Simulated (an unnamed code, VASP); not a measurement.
One calculation of SiNi, two programs

```
Si Ni
1.0
     5.15126    0.00000    0.00000
     0.00000    3.37776    0.00000
     0.00000    0.00000    5.61873
Si Ni
4 4
Cartesian
  1.6554 2.5333 0.4729
  0.9202 0.8444 3.2823
  4.2310 2.5333 2.3364
  3.4959 0.8444 5.1458
  0.0428 0.8444 1.0589
  2.5329 2.5333 3.8682
  2.6184 0.8444 1.7505
  5.1085 2.5333 4.5599
```

Alike in both runs: task single point; functional PBE; k mesh 8 × 10 × 6; occupations gaussian, width 0.05 eV; no spin polarisation.

```csv
,VASP,unnamed code
version,VASP 6.6.1,unnamed code
potentials or method,"VASP PAW PBE potentials, release 64 (Si, Ni)","scalar-relativistic, plane waves, PAW"
plane-wave cutoff (eV),520,420
valence electrons in the cell,56,88
```

The unnamed code gave:

| Quantity | Value |
| --- | --- |
| gap on the k mesh at the Fermi level (eV) | none |
| pressure (GPa) | 0.0 |
| traceless stress, the component that is largest in VASP (GPa) | 0.00 |
| rms of the force components (eV/Å) | 0.001 |

Task: Which values does VASP return?

Result: gap on the k mesh at the Fermi level (eV): none; pressure (GPa): 0.0; traceless stress, the component that is largest in VASP (GPa): -0.08; rms of the force components (eV/Å): 0.005.

Atom by atom the forces differ by 0.005 eV/Å (rms over components). A gap of «none» marks a metal or a gap that the smearing closes. With one functional, cell and mesh, what is left measures potentials, basis and numerics. VASP's potentials hold 56 valence electrons a cell and the unnamed code's 88, so a difference there can come from the potentials and not from the codes.

Run times:

- unnamed code: 132 s of wall time on 2 threads of an Arm Neoverse V1, started by `dft run input.yaml --threads 2 --pin off --max-ram 5120MiB --backend cpu --events-out ev --progress --plain --runs-dir out`.

Each run was timed once on a host shared with other jobs, which can slow it. A run may also have computed things that aren't shown. The unnamed code was a development build.
